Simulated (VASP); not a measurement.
# Al2O3 (R3m) in VASP: notebook

Al2O3 is run at these levels: LDA; tasks: single point.

All numbers are computed with VASP 6.6.1; they aren't measurements. Logs are shortened: lines on timing, memory, paths and dates and some standing lists are left out, and cuts for length are marked.

## (1) The cell of the first run

The structure is trigonal, space group R3m (No. 160). Conventional cell: a = 3.233 Å, b = 3.233 Å, c = 14.909 Å, α = 90.00°, β = 90.00°, γ = 120.00°. Within 2.7 Å of Al (site symmetry 3m) lie 7 O at 2.03 to 2.46 Å. Al (site symmetry 3m) has 5 O at 1.66 to 1.87 Å within 2.2 Å. O (site symmetry 3m) has 4 Al at 1.87 to 2.46 Å and 6 O at 2.50 to 2.51 Å within 2.6 Å. O (site symmetry 3m) has 4 Al at 1.66 to 2.04 Å within 2.2 Å. Within 2.2 Å of O (site symmetry 3m) lie 4 Al at 1.69 to 2.03 Å.

## (2) Single point, LDA

INCAR reads:

```
PREC     = Accurate       # precision mode
ENCUT    = 600            # plane-wave cutoff, eV
EDIFF    = 1E-6           # SCF threshold, eV
ISMEAR   = 0              # smearing method
SIGMA    = 0.05           # smearing width, eV
LREAL    = F              # projectors in reciprocal space
LASPH    = T              # aspherical terms in the spheres
NELM     = 120            # most SCF steps
ALGO     = Normal         # electronic algorithm
ISIF     = 2              # what is computed and relaxed
LWAVE    = F              # write WAVECAR
LCHARG   = F              # write CHGCAR
GGA      = CA             # functional
NBANDS   = 20             # bands
GGA_COMPAT= F
```

KPOINTS reads:

```
Automatic mesh
0
Gamma
  12 12 12
```

POSCAR reads:

```
Al2O3
1.0
    1.6167343789      0.9334220288      4.9696032860
   -1.6167343789      0.9334220288      4.9696032860
    0.0000000000     -1.8668440577      4.9696032860
Al O
2 3
Direct
    0.8070612800      0.8070612800      0.8070612800
    0.3067396100      0.3067396100      0.3067396100
    0.9718274100      0.9718274100      0.9718274100
    0.4178758700      0.4178758700      0.4178758700
    0.1934948100      0.1934948100      0.1934948100
```

Potentials or basis: VASP PAW LDA potentials, release 64 (Al, O).

On the command line:

```console
$ cat potpaw_LDA.64/Al/POTCAR potpaw_LDA.64/O/POTCAR > POTCAR
$ mpirun -np 1 vasp_std > vasp.out
```

OUTCAR:

```text
PREC = Accurate
   ENCUT = 600
   EDIFF = 1E-6
   ISMEAR = 0
   LREAL = F
   LASPH = T
   NELM = 120
   ISIF = 2
   GGA = CA

 ion  position               nearest neighbor table
   1  0.807  0.807  0.807-   5 2.03   5 2.03   5 2.03   4 2.04   4 2.04   4 2.04   3 2.46   2 3.10
                             2 3.10   2 3.10   2 3.11   2 3.11   2 3.11
   2  0.307  0.307  0.307-   4 1.66   5 1.69   3 1.87   3 1.87   3 1.87   1 3.10   1 3.10   1 3.10
                             1 3.11   1 3.11   1 3.11
   3  0.972  0.972  0.972-   2 1.87   2 1.87   2 1.87   1 2.46
   4  0.418  0.418  0.418-   2 1.66   1 2.04   1 2.04   1 2.04
   5  0.193  0.193  0.193-   2 1.69   1 2.03   1 2.03   1 2.03

  LATTYP: Found a trigonal (rhomboedric) cell.
 ALAT       =     5.3086781364
 COS(alpha) =     0.8145039985

  Lattice vectors:

 A1 = (   1.6167343789,   0.9334220288,   4.9696032860)
 A2 = (  -1.6167343789,   0.9334220288,   4.9696032860)
 A3 = (   0.0000000000,  -1.8668440577,   4.9696032860)

Analysis of symmetry for initial positions (statically):
=====================================================================
 Subroutine PRICEL returns:
 Original cell was already a primitive cell.

 Routine SETGRP: Setting up the symmetry group for a
 trigonal (rhombohedral) supercell.

 Subroutine GETGRP returns: Found  6 space group operations
 (whereof  6 operations were pure point group operations)
 out of a pool of 12 trial point group operations.

The static configuration has the point symmetry C_3v.

Analysis of symmetry for dynamics (positions and initial velocities):
=====================================================================
 Subroutine PRICEL returns:
 Original cell was already a primitive cell.

 Routine SETGRP: Setting up the symmetry group for a
 trigonal (rhombohedral) supercell.

 Subroutine GETGRP returns: Found  6 space group operations
 (whereof  6 operations were pure point group operations)
 out of a pool of 12 trial point group operations.

The dynamic configuration has the point symmetry C_3v.

 Subroutine INISYM returns: Found  6 space group operations
 (whereof  6 operations are pure point group operations),
 and found     1 'primitive' translations

----------------------------------------------------------------------------------------

                                     Primitive cell

  volume of cell :      44.9976

  direct lattice vectors                    reciprocal lattice vectors
     1.616734379  0.933422029  4.969603286     0.309265397  0.178554460  0.067074435
    -1.616734379  0.933422029  4.969603286    -0.309265397  0.178554460  0.067074435
     0.000000000 -1.866844058  4.969603286     0.000000000 -0.357108921  0.067074435

  length of vectors
     5.308678136  5.308678136  5.308678136     0.363353493  0.363353493  0.363353493

  position of ions in fractional coordinates (direct lattice)
     0.807061280  0.807061280  0.807061280
     0.306739610  0.306739610  0.306739610
     0.971827410  0.971827410  0.971827410
     0.417875870  0.417875870  0.417875870
     0.193494810  0.193494810  0.193494810

  ion indices of the primitive-cell ions
   primitive index   ion index
                 1           1
                 2           2
                 3           3
                 4           4
                 5           5

----------------------------------------------------------------------------------------

 KPOINTS: Automatic mesh

Automatic generation of k-mesh.
 Grid dimensions read from file:
 generate k-points for:   12   12   12

 Generating k-lattice:

  Cartesian coordinates                     Fractional coordinates (reciprocal lattice)
     0.025772116  0.014879538  0.005589536     0.083333333  0.000000000 -0.000000000
    -0.025772116  0.014879538  0.005589536     0.000000000  0.083333333 -0.000000000
     0.000000000 -0.029759077  0.005589536    -0.000000000 -0.000000000  0.083333333

  Length of vectors
     0.030279458  0.030279458  0.030279458

  Shift w.r.t. Gamma in fractional coordinates (k-lattice)
     0.000000000  0.000000000  0.000000000

 Subroutine IBZKPT returns following result:
 ===========================================

 Found    189 irreducible k-points:

 Following reciprocal coordinates:
            Coordinates               Weight
  0.000000  0.000000  0.000000      1.000000
  0.083333 -0.000000 -0.000000      6.000000
  0.166667 -0.000000 -0.000000      6.000000
  0.250000 -0.000000 -0.000000      6.000000
  0.333333  0.000000 -0.000000      6.000000
  0.416667  0.000000  0.000000      6.000000
[... 16 lines left out ...]
  0.500000  0.166667 -0.000000     12.000000
 -0.416667  0.166667 -0.000000     12.000000
 [... further k-points ...]
   k-points           NKPTS =    189   k-points in BZ     NKDIM =    189   number of bands    NBANDS=     20
   number of dos      NEDOS =    301   number of ions     NIONS =      5
   total plane-waves  NPLWV =  74088
   dimension x,y,z NGX =    42 NGY =   42 NGZ =   42
   dimension x,y,z NGXF=    84 NGYF=   84 NGZF=   84
   ions per type =               2   3
   NGX,Y,Z   is equivalent  to a cutoff of  13.15, 13.15, 13.15 a.u.
   NGXF,Y,Z  is equivalent  to a cutoff of  26.31, 26.31, 26.31 a.u.
 SYSTEM =  unknown system
   PREC   = accura    normal or accurate (medium, high low for compatibility)
   ISTART =      0    job   : 0-new  1-cont  2-samecut
   ICHARG =      2    charge: 1-file 2-atom 10-const
   ISPIN  =      1    spin polarized calculation?
   LNONCOLLINEAR =      F non collinear calculations
   LSORBIT =      F    spin-orbit coupling
   LASPH  =      T    aspherical Exc in radial PAW
   ENCUT  =  600.0 eV  44.10 Ry    6.64 a.u.  10.60 10.60 10.60*2*pi/ulx,y,z
   NELM   =    120;   NELMIN=  2; NELMDL= -5     # of ELM steps
   EDIFF  = 0.1E-05   stopping-criterion for ELM
   LREAL  =      F    real-space projection
   EDIFFG = 0.1E-04   stopping-criterion for IOM
   NSW    =      0    number of steps for IOM
   IBRION =     -1    ionic relax: 0-MD 1-quasi-New 2-CG
   NFREE  =      0    steps in history (QN), initial steepest desc. (CG)
   ISIF   =      2    stress and relaxation
   ISYM   =      2    0-nonsym 1-usesym 2-fastsym
   POTIM  = 0.5000    time-step for ionic-motion
   TEBEG  =    0.0;   TEEND  =   0.0 temperature during run
   PSTRESS=    0.0 pullay stress
   NELECT =      24.0000    total number of electrons
   NUPDOWN=      -1.0000    fix difference up-down
   EMIN   =  10.00;   EMAX   =-10.00  energy-range for DOS
   EFERMI =   0.00;   METHOD = LEGACY
   ISMEAR =     0;   SIGMA  =   0.05  broadening in eV -4-tet -1-fermi 0-gaus
   EFERMI_NEDOS =   21; number of points for ismear=-14 and -15
   IALGO  =     38    algorithm
   IMIX   =      4    mixing-type and parameters
     AMIX     =   0.40;   BMIX     =  1.00
     AMIX_MAG =   1.60;   BMIX_MAG =  1.00
  volume/ion in A,a.u.               =       9.00        60.73
  Fermi-wavevector in a.u.,A,eV,Ry     =   1.327645  2.508886 23.982196  1.762642
  Thomas-Fermi vector in A             =   2.456942
   LORBIT       =      0    0 simple, 1 ext, 2 COOP (PROOUT), +10 PAW based schemes
   GGA     = CA    functional components
   LHFCALC =     F    Hartree Fock is set to
   AEXX    =    0.0000 exact exchange contribution
   IVDW    =     0    specifies the selected vdW correction
   LEPSILON=     F    determine dielectric tensor
   LRPA    =     F    only Hartree local field effects (RPA)
 non-spin polarized calculation
 Gauss-broadening in eV      SIGMA  =   0.05
  energy-cutoff  :      600.00
  volume of cell :       45.00
 maximum number of plane-waves:      1529
   NGX = 21   NGY = 21   NGZ = 21

 number of electron      24.0000001 magnetization

 Free energy of the ion-electron system (eV)
  ---------------------------------------------------
  ext. energy  EPLUGINS =         0.00000000
  ---------------------------------------------------
  free energy    TOTEN  =       -39.45859013 eV

  energy without entropy =      -39.45859013  energy(sigma->0) =      -39.45859013

 E-fermi :   6.4250     XC(G=0): -11.8361

 val. band max:        6.1479484464   @ k =   0.5000  -0.0000  -0.0000
 cond. band min:       9.3576392937   @ k =   0.0000   0.0000   0.0000
 fundamental gap:      3.2096908474
 Fermi energy:         6.4250003564

 k-point     1 :       0.0000    0.0000    0.0000
  band No.  band energies     occupation
      1     -13.3407      2.00000
      2     -10.7312      2.00000
      3     -10.4158      2.00000
      4       0.8361      2.00000
      5       2.4165      2.00000
      6       2.9198      2.00000
[... 12 lines left out ...]
     19      18.0891      0.00000
     20      21.1040      0.00000

 k-point     2 :       0.0833   -0.0000   -0.0000
  band No.  band energies     occupation
      1     -13.2710      2.00000
      2     -10.7539      2.00000
      3     -10.3772      2.00000
      4       0.6801      2.00000
      5       2.0064      2.00000
      6       2.8240      2.00000
[... 12 lines left out ...]
     19      18.2615      0.00000
     20      20.7590      0.00000

 k-point     3 :       0.1667   -0.0000   -0.0000
  band No.  band energies     occupation
      1     -13.0682      2.00000
      2     -10.7894      2.00000
      3     -10.3108      2.00000
      4       0.3132      2.00000
      5       1.3866      2.00000
      6       2.6075      2.00000
[... 12 lines left out ...]
     19      18.7562      0.00000
     20      20.0442      0.00000

 k-point     4 :       0.2500   -0.0000   -0.0000
  band No.  band energies     occupation
      1     -12.7529      2.00000
      2     -10.8103      2.00000
      3     -10.2878      2.00000
      4      -0.1067      2.00000
      5       0.8242      2.00000
      6       2.3458      2.00000
[... 429 lines left out ...]
 k-point    23 :       0.5000    0.1667   -0.0000
  band No.  band energies     occupation
      1     -11.7978      2.00000
      2     -10.9475      2.00000
      3     -10.4876      2.00000
      4      -0.5281      2.00000
      5       0.0541      2.00000
      6       1.0917      2.00000
[... 12 lines left out ...]
     19      19.6491      0.00000
     20      20.0307      0.00000

 k-point    24 :      -0.4167    0.1667   -0.0000
  band No.  band energies     occupation
      1     -11.6494      2.00000
      2     -10.9437      2.00000
      3     -10.5580      2.00000
      4      -0.6498      2.00000
      5      -0.0277      2.00000
      6       1.1769      2.00000
[... 12 lines left out ...]
     19      19.8400      0.00000
     20      20.0630      0.00000

 [... further k-points ...]
[... 5 lines left out ...]
  --------------------------------------------------------------------------------------
  -------------------------------------------------------------------------------------
  Total       -6.2908825     -6.2908825     14.5219150      0.0000000     -0.0000000      0.0000000
  in kB     -223.9919769   -223.9919769    517.0645700      0.0000000     -0.0000000      0.0000000
  external PRESSURE =      23.0268721 kB  Pullay stress =       0.0000000 kB

 VOLUME and BASIS-vectors are now :
 -----------------------------------------------------------------------------
  energy-cutoff  :      600.00
  volume of cell :       45.00
      direct lattice vectors                 reciprocal lattice vectors
     1.616734379  0.933422029  4.969603286     0.309265397  0.178554460  0.067074435
    -1.616734379  0.933422029  4.969603286    -0.309265397  0.178554460  0.067074435
     0.000000000 -1.866844058  4.969603286     0.000000000 -0.357108921  0.067074435

 POSITION                                       TOTAL-FORCE (eV/Angst)
 -----------------------------------------------------------------------------------
      0.00000     -0.00000     12.03232         0.000000     -0.000000      1.221382
      0.00000     -0.00000      4.57312         0.000000      0.000000     -1.022820
      0.00000     -0.00000     14.48879         0.000000      0.000000     -0.436496
      0.00000     -0.00000      6.23003         0.000000     -0.000000      3.453748
      0.00000     -0.00000      2.88478         0.000000      0.000000     -3.215813
 -----------------------------------------------------------------------------------
    total drift:                                0.000000      0.000000      0.000951

  FREE ENERGIE OF THE ION-ELECTRON SYSTEM (eV)
  ---------------------------------------------------
  free  energy   TOTEN  =       -39.4585901292 eV

  energy  without entropy=      -39.4585901292  energy(sigma->0) =      -39.45859013
```

Run time: 12 min. Hardware: 1 thread of AMD EPYC 7R43 (Zen 3), shared host; peak memory 0.28 GiB.

Results:

```yaml
Free_energy: -39.4586 eV
Pressure: 2.3 GPa
Largest_force: 3.454 eV/Å
Band_gap_on_the_k_mesh: 3.21 eV (least direct gap 3.36 eV)
```

Forces on the atoms (eV/Å):
```
Al   0.000  0.000  1.221
Al   0.000  0.000 -1.023
O    0.000  0.000 -0.436
O    0.000  0.000  3.454
O    0.000  0.000 -3.216
```

Levels at points of the mesh, in eV from the valence-band top:
| k point | band 10 | band 11 | band 12 | band 13 | band 14 | band 15 |
| --- | --- | --- | --- | --- | --- | --- |
| (0.00, 0.00, 0.00) | -1.52 | -1.52 | -0.15 | 3.21 | 7.44 | 7.77 |
| (0.50, 0.00, 0.00) | -2.50 | -0.86 | 0.00 | 6.41 | 6.62 | 9.54 |
| (0.50, 0.50, 0.00) | -1.93 | -1.56 | -0.67 | 5.59 | 7.76 | 8.60 |
| (0.50, 0.50, 0.50) | -1.87 | -1.87 | -1.80 | 4.68 | 6.13 | 7.58 |

Caveat: forces of over 1 eV/Å act on the atoms, so gaps and moduli don't describe the material at rest. A k mesh can miss the band edges.

(Part 1 of 2 ends here.)
